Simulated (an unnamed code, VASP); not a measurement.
**Two plane-wave programs on In3GaAs4**

```
In Ga As
1.0
     5.75447    0.00000    0.00000
     0.00000    5.75447    0.00000
     0.00000    0.00000    5.75447
In Ga As
3 1 4
Direct
  0.00000 0.50000 0.50000
  0.50000 0.00000 0.50000
  0.50000 0.50000 0.00000
  0.00000 0.00000 0.00000
  0.75000 0.75000 0.25000
  0.75000 0.25000 0.75000
  0.25000 0.75000 0.75000
  0.25000 0.25000 0.25000
```

Alike in both runs: task relaxation of cell and atoms; functional PBE; k mesh 4 × 4 × 4; occupations gaussian, width 0.1 eV; no spin polarisation.

|  | VASP | unnamed code |
| --- | --- | --- |
| version | VASP 6.6.1 | unnamed code |
| potentials or method | VASP PAW PBE potentials, release 64 (In_d, Ga_d, As), cutoff 600 eV | scalar-relativistic, plane waves, PAW |
| valence electrons in the cell | 72 | 112 |

The unnamed code gave:

| Property | Result |
| --- | --- |
| gap on the k mesh at the Fermi level, each at its own relaxed structure (eV) | none |
| relaxed volume (Å³/atom) | 27.94 |
| relaxed length of the cell vector where the two differ most in proportion (Å) | 6.069 |

Task: Which values does VASP return?

Result: gap on the k mesh at the Fermi level, each at its own relaxed structure (eV): none; relaxed volume (Å³/atom): 28.04; relaxed length of the cell vector where the two differ most in proportion (Å): 6.076.

A gap of «none» marks a metal or a gap that the smearing closes. VASP's potentials hold 72 valence electrons a cell and the unnamed code's 112, so a difference there can come from the potentials and not from the codes.

Noted on VASP's run: the volume moved by over 15 %.

Cost of the runs:

|  | VASP | unnamed code |
| --- | --- | --- |
| wall time | not given | 68 s |
| run on | 1 core | 1 thread |
| processor | Intel Xeon 8259CL | Arm Neoverse V1 |
| launch command | `mpirun -np 1 vasp_std > vasp.out` | `dft run input.yaml --threads 1 --pin off --max-ram 2560MiB --backend cpu --events-out ev --progress --plain --runs-dir out` |

Each run was timed once on a host shared with other jobs, which can slow it. The unnamed code's time covers its whole relaxation, of 4 steps. The unnamed code was a development build. These times show the scale of the cost.
